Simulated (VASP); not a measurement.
# Al (P-1) in VASP: a series of runs

Runs on Al. Level: PBEsol. Tasks: single point.

Everything below comes from runs of VASP 6.6.1. Logs are shortened: lines on timing, memory, paths and dates and some standing lists are left out, and cuts for length are marked.

### Step 1. The cell of the first run

The typed cell holds 8 atoms: a = 2.782 Å, b = 4.544 Å, c = 10.961 Å, α = 82.06°, β = 75.29°, γ = 90.00°.

### Step 2. Single point, PBEsol (the part above a cut slid along it)

Contents of INCAR:

```
PREC = Accurate ; ENCUT = 500
EDIFF = 1E-6 ; ISMEAR = 0
SIGMA = 0.15 ; LREAL = F
LASPH = T ; NELM = 120
ALGO = Normal ; ISIF = 2
LWAVE = F ; LCHARG = F
GGA = PS ; NBANDS = 22
GGA_COMPAT = F
```

Contents of KPOINTS:

```
regular mesh
0
Gamma
  21 13 6
```

Contents of POSCAR:

```
Al
1.0
   -1.6064390039      1.6064390039     -1.6064390039
   -3.2128780077     -3.2128780077      0.0000000000
   -6.9612356834      4.8193170116      6.9612356835
Al
8
Direct
    0.5833333333      0.4791666667      0.0625000000
   -0.6250000000     -0.3125000000      0.9375000000
    0.6666666667      0.3958333333      0.3125000000
    0.1250000000     -0.0625000000      0.1875000000
   -0.2500000000      0.3125000000      0.5625000000
    0.2083333333     -0.1458333333      0.4375000000
   -0.1666666667      0.2291666667      0.8125000000
    0.2916666667     -0.2291666667      0.6875000000
```

Potentials or basis: VASP PAW PBE potentials, release 64 (Al).

On the command line:

```bash
$ cat potpaw_PBE.64/Al/POTCAR > POTCAR
$ mpirun -np 1 vasp_std > vasp.out
```

OUTCAR:

```text
PREC = Accurate
   ENCUT = 500
   EDIFF = 1E-6
   ISMEAR = 0
   LREAL = F
   LASPH = T
   NELM = 120
   ISIF = 2
   GGA = PS

 ion  position               nearest neighbor table
   1  0.583  0.479  0.062-   2 1.78   2 2.39   4 2.78   3 2.78   4 2.78   7 3.03   3 3.21   4 3.21
                             4 3.21
   2  0.375  0.688  0.938-   1 1.78   1 2.39   7 2.78   8 2.78   7 2.78   4 3.03   7 3.21   8 3.21
                             7 3.21
   3  0.667  0.396  0.312-   6 2.78   4 2.78   5 2.78   1 2.78   4 2.78   6 2.78   6 3.21   1 3.21
                             4 3.21   5 3.21   6 3.21   4 3.21
   4  0.125  0.938  0.188-   1 2.78   3 2.78   6 2.78   1 2.78   3 2.78   2 3.03   3 3.21   1 3.21
                             6 3.21   3 3.21   1 3.21
   5  0.750  0.312  0.562-   6 2.78   8 2.78   7 2.78   3 2.78   6 2.78   8 2.78   8 3.21   6 3.21
                             3 3.21   7 3.21   8 3.21   6 3.21
   6  0.208  0.854  0.438-   3 2.78   5 2.78   4 2.78   8 2.78   5 2.78   3 2.78   3 3.21   8 3.21
                             5 3.21   4 3.21   3 3.21   5 3.21
   7  0.833  0.229  0.812-   8 2.78   2 2.78   5 2.78   2 2.78   8 2.78   1 3.03   8 3.21   2 3.21
                             5 3.21   8 3.21   2 3.21
   8  0.292  0.771  0.688-   7 2.78   5 2.78   2 2.78   6 2.78   5 2.78   7 2.78   7 3.21   6 3.21
                             5 3.21   2 3.21   7 3.21   5 3.21

  LATTYP: Found a simple monoclinic cell.
 ALAT       =     4.5436956527
 B/A-ratio  =     0.6123724357
 C/A-ratio  =     2.3333333334
 COS(beta)  =    -0.1428571429

  Lattice vectors:

 A1 = (  -3.2128780077,  -3.2128780077,   0.0000000000)
 A2 = (  -1.6064390039,   1.6064390039,  -1.6064390039)
 A3 = (   5.3547966795,  -3.2128780077,  -8.5676746874)

Analysis of symmetry for initial positions (statically):
=====================================================================
 Subroutine PRICEL returns:
 Original cell was already a primitive cell.

 Routine SETGRP: Setting up the symmetry group for a
 simple monoclinic supercell.

 Subroutine GETGRP returns: Found  2 space group operations
 (whereof  1 operations were pure point group operations)
 out of a pool of  4 trial point group operations.

The static configuration has the point symmetry C_1 .
 The point group associated with its full space group is S_2 .

Analysis of symmetry for dynamics (positions and initial velocities):
=====================================================================
 Subroutine PRICEL returns:
 Original cell was already a primitive cell.

 Routine SETGRP: Setting up the symmetry group for a
 simple monoclinic supercell.

 Subroutine GETGRP returns: Found  2 space group operations
 (whereof  1 operations were pure point group operations)
 out of a pool of  4 trial point group operations.

The dynamic configuration has the point symmetry C_1 .
 The point group associated with its full space group is S_2 .

 Subroutine INISYM returns: Found  2 space group operations
 (whereof  1 operations are pure point group operations),
 and found     1 'primitive' translations

----------------------------------------------------------------------------------------

                                     Primitive cell

  volume of cell :     132.6608

  direct lattice vectors                    reciprocal lattice vectors
    -1.606439004  1.606439004 -1.606439004    -0.168592354  0.168592354 -0.285310138
    -3.212878008 -3.212878008  0.000000000    -0.142655069 -0.168592354 -0.025937285
    -6.961235683  4.819317012  6.961235683    -0.038905928  0.038905928  0.077811856

  length of vectors
     2.782433974  4.543695653 10.960995436     0.371818018  0.222365900  0.095299671

  position of ions in fractional coordinates (direct lattice)
     0.583333333  0.479166667  0.062500000
     0.375000000  0.687500000  0.937500000
     0.666666667  0.395833333  0.312500000
     0.125000000  0.937500000  0.187500000
     0.750000000  0.312500000  0.562500000
     0.208333333  0.854166667  0.437500000
     0.833333333  0.229166667  0.812500000
     0.291666667  0.770833333  0.687500000

  ion indices of the primitive-cell ions
   primitive index   ion index
                 1           1
                 2           2
                 3           3
[... 37 lines left out ...]
|     classes:                                                                |
|                                                                             |
|        The reciprocal lattice is simple monoclinic,                         |
|        whereas your k-lattice is triclinic.                                 |
|                                                                             |
|     Results are often still useful ...                                      |
|                                                                             |
 -----------------------------------------------------------------------------

 WARNING: IBZKPT: internal override: KBLOWUP is changed to .FALSE.
      ... skipping the blow-up phase ...

 Subroutine IBZKPT returns following result:
 ===========================================

 Found    820 irreducible k-points:

 Following reciprocal coordinates:
            Coordinates               Weight
  0.000000  0.000000  0.000000      1.000000
  0.047619  0.000000  0.000000      2.000000
  0.095238  0.000000  0.000000      2.000000
  0.142857  0.000000  0.000000      2.000000
  0.190476  0.000000  0.000000      2.000000
  0.238095  0.000000 -0.000000      2.000000
[... 16 lines left out ...]
 -0.476190  0.076923 -0.000000      2.000000
 -0.428571  0.076923  0.000000      2.000000
 [... further k-points ...]
   k-points           NKPTS =    820   k-points in BZ     NKDIM =    820   number of bands    NBANDS=     22
   number of dos      NEDOS =    301   number of ions     NIONS =      8
   total plane-waves  NPLWV =  57600
   dimension x,y,z NGX =    20 NGY =   36 NGZ =   80
   dimension x,y,z NGXF=    40 NGYF=   72 NGZF=  160
   ions per type =               8
   NGX,Y,Z   is equivalent  to a cutoff of  11.95, 13.17, 12.13 a.u.
   NGXF,Y,Z  is equivalent  to a cutoff of  23.90, 26.34, 24.27 a.u.
 SYSTEM =  unknown system
   PREC   = accura    normal or accurate (medium, high low for compatibility)
   ISTART =      0    job   : 0-new  1-cont  2-samecut
   ICHARG =      2    charge: 1-file 2-atom 10-const
   ISPIN  =      1    spin polarized calculation?
   LNONCOLLINEAR =      F non collinear calculations
   LSORBIT =      F    spin-orbit coupling
   LASPH  =      T    aspherical Exc in radial PAW
   ENCUT  =  500.0 eV  36.75 Ry    6.06 a.u.   5.07  8.28 19.98*2*pi/ulx,y,z
   NELM   =    120;   NELMIN=  2; NELMDL= -5     # of ELM steps
   EDIFF  = 0.1E-05   stopping-criterion for ELM
   LREAL  =      F    real-space projection
   EDIFFG = 0.1E-04   stopping-criterion for IOM
   NSW    =      0    number of steps for IOM
   IBRION =     -1    ionic relax: 0-MD 1-quasi-New 2-CG
   NFREE  =      0    steps in history (QN), initial steepest desc. (CG)
   ISIF   =      2    stress and relaxation
   ISYM   =      2    0-nonsym 1-usesym 2-fastsym
   POTIM  = 0.5000    time-step for ionic-motion
   TEBEG  =    0.0;   TEEND  =   0.0 temperature during run
   PSTRESS=    0.0 pullay stress
   NELECT =      24.0000    total number of electrons
   NUPDOWN=      -1.0000    fix difference up-down
   EMIN   =  10.00;   EMAX   =-10.00  energy-range for DOS
   EFERMI =   0.00;   METHOD = LEGACY
   ISMEAR =     0;   SIGMA  =   0.15  broadening in eV -4-tet -1-fermi 0-gaus
   EFERMI_NEDOS =   21; number of points for ismear=-14 and -15
   IALGO  =     38    algorithm
   IMIX   =      4    mixing-type and parameters
     AMIX     =   0.40;   BMIX     =  1.00
     AMIX_MAG =   1.60;   BMIX_MAG =  1.00
  volume/ion in A,a.u.               =      16.58       111.90
  Fermi-wavevector in a.u.,A,eV,Ry     =   0.925901  1.749698 11.664164  0.857292
  Thomas-Fermi vector in A             =   2.051805
   LORBIT       =      0    0 simple, 1 ext, 2 COOP (PROOUT), +10 PAW based schemes
   GGA     = PS    functional components
   LHFCALC =     F    Hartree Fock is set to
   AEXX    =    0.0000 exact exchange contribution
   IVDW    =     0    specifies the selected vdW correction
   LEPSILON=     F    determine dielectric tensor
   LRPA    =     F    only Hartree local field effects (RPA)
 non-spin polarized calculation
 Gauss-broadening in eV      SIGMA  =   0.15
  energy-cutoff  :      500.00
  volume of cell :      132.66
 maximum number of plane-waves:      3402
   NGX = 11   NGY = 17   NGZ = 39

 number of electron      24.0000000 magnetization

 Free energy of the ion-electron system (eV)
  ---------------------------------------------------
  ext. energy  EPLUGINS =         0.00000000
  ---------------------------------------------------
  free energy    TOTEN  =       -27.09752995 eV

  energy without entropy =      -27.05970203  energy(sigma->0) =      -27.07861599

 E-fermi :   7.7868     XC(G=0): -10.1904

 val. band max:        7.7864614093   @ k =  -0.1905   0.4615   0.3333
 cond. band min:       7.7870741366   @ k =   0.0476   0.2308   0.5000
 fundamental gap:      0.0006127273
 Fermi energy:         7.7867930064

 k-point     1 :       0.0000    0.0000    0.0000
  band No.  band energies     occupation
      1      -3.3413      2.00000
      2      -2.1035      2.00000
      3      -1.9303      2.00000
      4       1.6214      2.00000
      5       2.0189      2.00000
      6       3.7810      2.00000
[... 589 lines left out ...]
     21      10.4902      0.00000
     22      10.7931      0.00000

 [... further k-points ...]

------------------------ aborting loop because EDIFF is reached ----------------------------------------

  FORCE on cell =-STRESS in cart. coord.  units (eV):
  Direction    XX          YY          ZZ          XY          YZ          ZX
  --------------------------------------------------------------------------------------
  -------------------------------------------------------------------------------------
  Total        2.3340018     22.1227664      5.0417528     -7.5065128      8.2169152     -1.1588202
  in kB       28.1883116    267.1820745     60.8904852    -90.6579951     99.2376992    -13.9953553
  external PRESSURE =     118.7536238 kB  Pullay stress =       0.0000000 kB

 VOLUME and BASIS-vectors are now :
 -----------------------------------------------------------------------------
  energy-cutoff  :      500.00
  volume of cell :      132.66
      direct lattice vectors                 reciprocal lattice vectors
    -1.606439004  1.606439004 -1.606439004    -0.168592354  0.168592354 -0.285310138
    -3.212878008 -3.212878008  0.000000000    -0.142655069 -0.168592354 -0.025937285
    -6.961235683  4.819317012  6.961235683    -0.038905928  0.038905928  0.077811856

 POSITION                                       TOTAL-FORCE (eV/Angst)
 -----------------------------------------------------------------------------------
     -2.91167     -0.30121     -0.50201        -4.069833     14.691465      6.099965
     -9.33743      2.91167      5.92374         4.069833    -14.691465     -6.099965
     -4.51811      1.30523      1.10443         0.014848     -0.007516      0.073139
     -4.51811     -1.90765      1.10443         0.150443     -0.106546     -0.184468
     -6.12455      2.91167      2.71087        -0.002836      0.017372     -0.005062
     -6.12455     -0.30121      2.71087         0.002836     -0.017372      0.005062
     -7.73099      4.51811      4.31730        -0.150443      0.106546      0.184468
     -7.73099      1.30523      4.31730        -0.014848      0.007516     -0.073139
 -----------------------------------------------------------------------------------
    total drift:                               -0.000001      0.000001     -0.000003

  FREE ENERGIE OF THE ION-ELECTRON SYSTEM (eV)
  ---------------------------------------------------
  free  energy   TOTEN  =       -27.0975299513 eV

  energy  without entropy=      -27.0597020316  energy(sigma->0) =      -27.07861599
```

Run time: 22 min. Hardware: 1 thread of Oxide Virtual Turin-like, shared host; peak memory 1.4 GiB.

What came out:

| Quantity | Value |
| --- | --- |
| Free energy | -27.0975 eV |
| Pressure | 11.9 GPa |
| Largest force | 16.420 eV/Å |
| Band gap on the k mesh | zero (bands 12 and 13 overlap by 4.30 eV) |

Forces on the atoms (eV/Å):
```
Al   -4.070  14.691   6.100
Al    4.070 -14.691  -6.100
Al    0.015  -0.008   0.073
Al    0.150  -0.107  -0.184
Al   -0.003   0.017  -0.005
Al    0.003  -0.017   0.005
Al   -0.150   0.107   0.184
Al   -0.015   0.008  -0.073
```

Stress tensor (GPa, compression positive):
```
 2.82 -9.07 -1.40
-9.07 26.72  9.92
-1.40  9.92  6.09
```

Levels at points of the mesh, in eV from the Fermi level:
```tsv
k point	band 10	band 11	band 12	band 13	band 14	band 15
(0.00, 0.00, 0.00)	-1.94	-1.72	-0.72	-0.48	0.57	1.15
(0.00, 0.00, 0.50)	-2.90	-2.07	-1.71	0.28	0.30	1.83
```

Caveat: the cell differs from its parent crystal (the part above a cut slid along it); the stress differs along the axes, from 3 to 27 GPa; the PAW data sets were made with another functional, which shifts forces and pressure a little.

### Step 3. Single point, PBEsol (the part above a cut slid along it)

Contents of INCAR:

```
  ALGO = Normal
  EDIFF = 1E-6
  ENCUT = 500
  GGA = PS
  GGA_COMPAT = False
  ISIF = 2
  ISMEAR = 0
  LASPH = True
  LCHARG = False
  LREAL = False
  LWAVE = False
  NBANDS = 22
  NELM = 120
  PREC = Accurate
  SIGMA = 0.15
```

Contents of KPOINTS:

```
k-points
0
Gamma
  21 13 6
```

Contents of POSCAR:

```
Al
1.0
   -1.6064390039      1.6064390039     -1.6064390039
   -3.2128780077     -3.2128780077      0.0000000000
   -6.4257560155      5.3547966796      6.9612356835
Al
8
Direct
    0.5833333333      0.4895833333      0.0625000000
   -0.6250000000     -0.1562500000      0.9375000000
    0.6666666667      0.4479166667      0.3125000000
    0.1250000000     -0.0312500000      0.1875000000
   -0.2500000000      0.4062500000      0.5625000000
    0.2083333333     -0.0729166667      0.4375000000
   -0.1666666667      0.3645833333      0.8125000000
    0.2916666667     -0.1145833333      0.6875000000
```

Potentials or basis: VASP PAW PBE potentials, release 64 (Al).

On the command line:

```bash
$ cat potpaw_PBE.64/Al/POTCAR > POTCAR
$ mpirun -np 1 vasp_std > vasp.out
```

Run time: 38 min. Hardware: 1 thread of Oxide Virtual Turin-like, shared host; peak memory 1.4 GiB.

It converged, with:

| Item | Value |
| --- | --- |
| Free energy | -31.1270 eV |
| Pressure | 3.3 GPa |
| Largest force | 3.910 eV/Å |
| Band gap on the k mesh | zero (bands 12 and 13 overlap by 4.25 eV) |

Forces on the atoms (eV/Å):
```
Al   0.120  3.758  1.074
Al  -0.120 -3.758 -1.074
Al   0.031 -0.033  0.021
Al  -0.067 -0.067  0.127
Al   0.002  0.022 -0.003
Al  -0.002 -0.022  0.003
Al   0.067  0.067 -0.127
Al  -0.031  0.033 -0.021
```

Stress tensor (GPa, compression positive):
```
-0.22 -0.38 -0.20
-0.38  8.18  2.29
-0.20  2.29  1.91
```

Levels at points of the mesh, in eV from the Fermi level:
| k point | band 8 | band 9 | band 10 | band 11 | band 12 | band 13 | band 14 | band 15 | band 16 | band 17 |
| --- | --- | --- | --- | --- | --- | --- | --- | --- | --- | --- |
| (0.00, 0.00, 0.00) | -3.27 | -3.01 | -2.39 | -2.18 | -0.04 | 0.14 | 0.63 | 0.95 | 1.96 | 2.03 |
| (0.00, 0.00, 0.50) | -3.33 | -2.99 | -2.88 | -1.77 | -1.67 | -0.39 | -0.33 | 2.71 | 2.77 | 4.42 |

Caveat: the cell differs from its parent crystal (the part above a cut slid along it); the stress differs along the axes, from -0 to 8 GPa; the PAW data sets were made with another functional, which shifts forces and pressure a little.

### Step 4. Single point, PBEsol (the part above a cut slid along it)

Contents of INCAR:

```
SYSTEM = Al
PREC = Accurate ; ENCUT = 500
EDIFF = 1E-6 ; ISMEAR = 0
SIGMA = 0.15 ; LREAL = .False.
LASPH = .True. ; NELM = 120
ALGO = Normal ; ISIF = 2
LWAVE = .False. ; LCHARG = .False.
GGA = PS ; NBANDS = 22
GGA_COMPAT = .False.
```

Contents of KPOINTS:

```
regular mesh
0
Gamma
  21 13 6
  0 0 0
```

Contents of POSCAR:

```
Al
1.0
   -1.6064390039      1.6064390039     -1.6064390039
   -3.2128780077     -3.2128780077      0.0000000000
   -5.8902763475      4.8193170116      7.4967153514
Al
8
Direct
    0.6041666667      0.4895833333      0.0625000000
   -0.3125000000     -0.1562500000      0.9375000000
    0.7708333333      0.4479166667      0.3125000000
    0.1875000000     -0.0312500000      0.1875000000
   -0.0625000000      0.4062500000      0.5625000000
    0.3541666667     -0.0729166667      0.4375000000
    0.1041666667      0.3645833333      0.8125000000
    0.5208333333     -0.1145833333      0.6875000000
```

On the command line:

```bash
$ cat potpaw_PBE.64/Al/POTCAR > POTCAR
$ mpirun -np 1 vasp_std > vasp.out
```

Wall time 43 min (1 thread of Oxide Virtual Turin-like, shared host); peak memory 1.4 GiB.

The run converged. Its results:

- Free energy: -30.0321 eV
- Pressure: 5.5 GPa
- Largest force: 7.937 eV/Å
- Band gap on the k mesh: zero (bands 12 and 13 overlap by 4.68 eV)

Forces on the atoms (eV/Å):
```
Al   2.316  6.449  4.005
Al  -2.316 -6.449 -4.005
Al  -0.003 -0.021 -0.019
Al   0.132 -0.195 -0.157
Al   0.010  0.025  0.007
Al  -0.010 -0.025 -0.007
Al  -0.132  0.195  0.157
Al   0.003  0.021  0.019
```

Stress tensor (GPa, compression positive):
```
 0.38  3.76  3.46
 3.76 10.98  7.52
 3.46  7.52  5.03
```

Levels at points of the mesh, in eV from the Fermi level:
| k point | band 8 | band 9 | band 10 | band 11 | band 12 | band 13 | band 14 | band 15 | band 16 | band 17 |
| --- | --- | --- | --- | --- | --- | --- | --- | --- | --- | --- |
| (0.00, 0.00, 0.00) | -3.27 | -3.02 | -2.41 | -2.16 | -0.05 | 0.13 | 0.67 | 0.97 | 1.90 | 2.08 |
| (0.00, 0.00, 0.50) | -3.31 | -2.98 | -2.88 | -1.78 | -1.67 | -0.43 | -0.29 | 2.71 | 2.78 | 4.39 |

Caveat: the cell differs from its parent crystal (the part above a cut slid along it); the stress differs along the axes, from 0 to 11 GPa; the PAW data sets were made with another functional, which shifts forces and pressure a little.

### Step 5. Summary

```tsv
cell	gap on the mesh (eV)	pressure (GPa)	largest force (eV/Å)
a = 2.782, b = 4.544, c = 10.961 Å, angles 82.1, 75.3, 90.0°, 8 atoms	none	11.9	16.42
a = 2.782, b = 4.544, c = 10.882 Å, angles 86.0, 75.2, 90.0°, 8 atoms	none	3.3	3.91
a = 2.782, b = 4.544, c = 10.683 Å, angles 85.9, 80.0, 90.0°, 8 atoms	none	5.5	7.94
```

Alike in all rows: task single point; level PBEsol; potentials or basis VASP PAW PBE potentials, release 64 (Al); no spin polarisation; k mesh 21 × 13 × 6; cutoff (eV) 500; smearing gaussian 0.15 eV.

Caveats: the PAW data sets were made with another functional, which shifts forces and pressure a little; the stress differs along the axes, from 3 to 27 GPa (at least some runs); the stress differs along the axes, from -0 to 8 GPa (at least some runs); the stress differs along the axes, from 0 to 11 GPa (at least some runs).

Total energies depend on the potentials used, so only differences within one code and one set of settings carry meaning.
